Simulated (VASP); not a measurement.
# ZnS: single point with LDA

Crystal: ZnS.

```
CELL_PARAMETERS angstrom
0.00000 2.70237 2.70237
2.70237 0.00000 2.70237
2.70237 2.70237 0.00000
ATOMIC_POSITIONS crystal
Zn 0.00000 0.00000 0.00000
S 0.25000 0.25000 0.25000
```

```json
{
  "Program": "VASP 6.6.1",
  "Task": "single point",
  "Functional": "LDA",
  "Potentials or basis": "VASP PAW LDA potentials, release 64 (Zn, S)",
  "Cutoff": "500 eV",
  "k mesh": "6 × 6 × 6",
  "Occupations": "gaussian, width 0.05 eV",
  "Spin": "no spin polarisation"
}
```

```yaml
Pressure: -4.4 GPa
Band_gap_on_the_k_mesh: 1.89 eV
```

Levels at points of the mesh, in eV from the valence-band top:
```
           k point  band 7  band 8  band 9  band 10  band 11  band 12
(0.00, 0.00, 0.00)    0.00    0.00    0.00     1.89     6.25     6.25
(0.50, 0.00, 0.00)   -5.38   -0.88   -0.88     3.11     6.79     6.79
(0.50, 0.50, 0.00)   -4.66   -2.25   -2.25     3.19     3.90    10.71
```

It took 7.5 s on 1 thread of Intel(R) Xeon(R) Processor (Emerald Rapids), on a shared host, peak memory 0.14 GiB.

Caveat: the cell stands under tension.
